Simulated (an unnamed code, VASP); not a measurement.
## Two plane-wave programs on Ga

The input INCAR:

```
PREC = Accurate ; ENCUT = 520
EDIFF = 1E-7 ; ISMEAR = 0
SIGMA = 0.15 ; LREAL = F
LASPH = T ; NELM = 60
ALGO = Fast ; ISIF = 2
LWAVE = F ; LCHARG = F
NBANDS = 34
```

KPOINTS

```
Automatic mesh
0
Gamma
  10 10 10
```

Contents of POSCAR:

```
Ga
1.0
    2.2085777266     -3.7454996903     -0.2484649942
    2.2085777266      3.7454996903     -0.2484649942
   -0.4993956970      0.0000000000      4.1061423973
Ga
4
Direct
    0.1560190462      0.8439809538      0.0845038705
    0.6560190462      0.3439809538      0.4154961295
    0.8439809538      0.1560190462      0.9154961295
    0.3439809538      0.6560190462      0.5845038705
```

Input for the unnamed code:

```yaml
crystal:
  lattice:
    - [2.2085777266, -3.7454996903, -0.2484649942]
    - [2.2085777266, 3.7454996903, -0.2484649942]
    - [-0.499395697, 0.0, 4.1061423973]
  atoms:
    - { symbol: Ga, position: [0.1560190462, 0.8439809538, 0.0845038705] }
    - { symbol: Ga, position: [0.6560190462, 0.3439809538, 0.4154961295] }
    - { symbol: Ga, position: [0.8439809538, 0.1560190462, 0.9154961295] }
    - { symbol: Ga, position: [0.3439809538, 0.6560190462, 0.5845038705] }
basis:
  ecutwfc: 420
kpoints:
  mp_grid: { grid: [10, 10, 10] }
hamiltonian:
  xc: lda
  pseudopotentials: { kind: paw }
scf:
  occupations: { method: gaussian, width: 0.15 }
output:
  forces: true
  stress: true
  eigenvalues: true
```

Change from the starting cell: engineering shear strain xz -0.2250, normal strain along z -0.0750.

Alike in both runs: task single point; functional LDA; k mesh 10 × 10 × 10; occupations gaussian, width 0.15 eV; no spin polarisation.

|  | VASP | unnamed code |
| --- | --- | --- |
| version | VASP 6.6.1 | unnamed code |
| potentials or method | VASP PAW LDA potentials, release 64 (Ga_d) | scalar-relativistic, plane waves, PAW |
| plane-wave cutoff (eV) | 520 | 420 |
| valence electrons in the cell | 52 | 52 |

|  | VASP | unnamed code | unnamed code less VASP |
| --- | --- | --- | --- |
| gap on the k mesh at the Fermi level (eV) | none | none | - |
| pressure (GPa) | 12.6 | 12.2 | -0.38 |
| traceless stress, the component that is largest in VASP (GPa) | 10.39 | 10.26 | -0.124 |
| rms of the force components (eV/Å) | 0.676 | 0.665 | -0.0110 |

LDA's correlation is that of Perdew and Zunger in VASP and of Perdew and Wang (1992) in the unnamed code. Atom by atom the forces differ by 0.011 eV/Å (rms over components). A gap of «none» marks a metal or a gap that the smearing closes.

Cost of the runs:

- unnamed code: 16 s of wall time on 4 threads of an Arm Neoverse N1, started by `dft run input.yaml --threads 4 --pin off --max-ram 8192MiB --backend cpu --events-out ev --progress --plain --runs-dir out`.

Each time is that of a single run on a shared host, so it is rough. A time includes anything else that the run computed. The unnamed code was a development build. These times show the scale of the cost.
